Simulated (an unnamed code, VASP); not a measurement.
One calculation of HfOs, two programs

```xyz
2
Lattice="3.2390 0.0162 0.0162 0.0162 3.2390 0.0162 0.0162 0.0162 3.2390" Properties=species:S:1:pos:R:3 pbc="T T T"
Hf    0.0000    0.0000    0.0000
Os    1.6357    1.6357    1.6357
```

Change from the starting cell: equal xy, yz and zx shear strains of +1 %.

Alike in both runs: task single point; functional PBEsol; k mesh 10 × 10 × 10; occupations fermi-dirac, width 0.05 eV; no spin polarisation.

|  | VASP | unnamed code |
| --- | --- | --- |
| version | VASP 6.6.1 | unnamed code |
| potentials or method | VASP PAW PBE potentials, release 64 (Hf_pv, Os), cutoff 520 eV | all-electron LAPW, scalar-relativistic |

```tsv
	VASP	unnamed code	unnamed code less VASP
pressure (GPa)	-4.5	-3.5	+0.98
traceless stress, the component that is largest in VASP (GPa)	-1.06	-1.08	-0.019
```

VASP's potentials were made for PBE, not for PBEsol. The unnamed code ran all-electron here, and VASP with PAW potentials.

Neither program's run includes spin-orbit coupling.

How long it took:

|  | VASP | unnamed code |
| --- | --- | --- |
| wall time | not given | 65 s |
| run on | 1 core | 1 thread |
| processor | Intel Xeon Platinum 8259CL (Skylake/Cascade Lake) | Intel Xeon Platinum 8488C (Sapphire Rapids) |
| launch command | `mpirun -np 1 vasp_std > vasp.out` | `dft run input.yaml --threads 1 --pin off --max-ram 3072MiB --backend cpu --events-out ev --progress --plain --runs-dir out` |

Each time is that of a single run on a shared host, so it is rough. A time includes anything else that the run computed. The unnamed code was a development build.
